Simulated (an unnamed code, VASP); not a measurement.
Two plane-wave programs on ZnGeP2

```xyz
8
Lattice="-2.7233 2.7233 5.3656 2.7233 -2.7233 5.3656 2.7233 2.7233 -5.3656" Properties=species:S:1:pos:R:3 pbc="T T T"
Zn    0.0000    0.0000    0.0000
Zn    0.0000    2.7233    2.6828
Ge    0.0000    0.0000    5.3656
Ge    2.7233    0.0000    2.6828
P     1.3846    1.3617    1.3414
P     1.3617    4.0621   -1.3414
P     1.3387    1.3617    6.7070
P     1.3617   -1.3387    4.0242
```

Alike in both runs: task single point; functional PBE; k mesh 6 × 6 × 6; occupations fermi-dirac, width 0.02 eV; no spin polarisation.

```csv
,VASP,unnamed code
version,VASP 6.6.1,unnamed code
potentials or method,"VASP PAW PBE potentials, release 64 (Zn, Ge_d, P)","plane waves, PAW"
plane-wave cutoff (eV),500,420
valence electrons in the cell,72,72
```

|  | VASP | unnamed code | unnamed code less VASP |
| --- | --- | --- | --- |
| gap on the k mesh at the Fermi level (eV) | 1.25 | 1.24 | -0.007 |
| pressure (GPa) | 2.4 | 2.4 | +0.03 |
| rms of the force components (eV/Å) | 0.028 | 0.041 | +0.0129 |

Atom by atom the forces differ by 0.013 eV/Å (rms over components). The functional is the same, so the differences come from potentials, cutoffs and numerics.

Cost of the runs:

|  | VASP | unnamed code |
| --- | --- | --- |
| wall time | not given | 22 s |
| run on | 1 core | 2 threads |
| processor | Intel Xeon Platinum 8375C (Ice Lake) | AMD EPYC 7R13 (Zen 3) |
| launch command | `mpirun -np 1 vasp_std > vasp.out` | `dft run input.yaml --threads 2 --pin off --max-ram 29491MiB --backend cpu --events-out ev --progress --plain --runs-dir out` |

Each run was timed once on a shared host, so it is rough. A time includes anything else that the run computed. The unnamed code was a development build. These times show the scale of the cost.
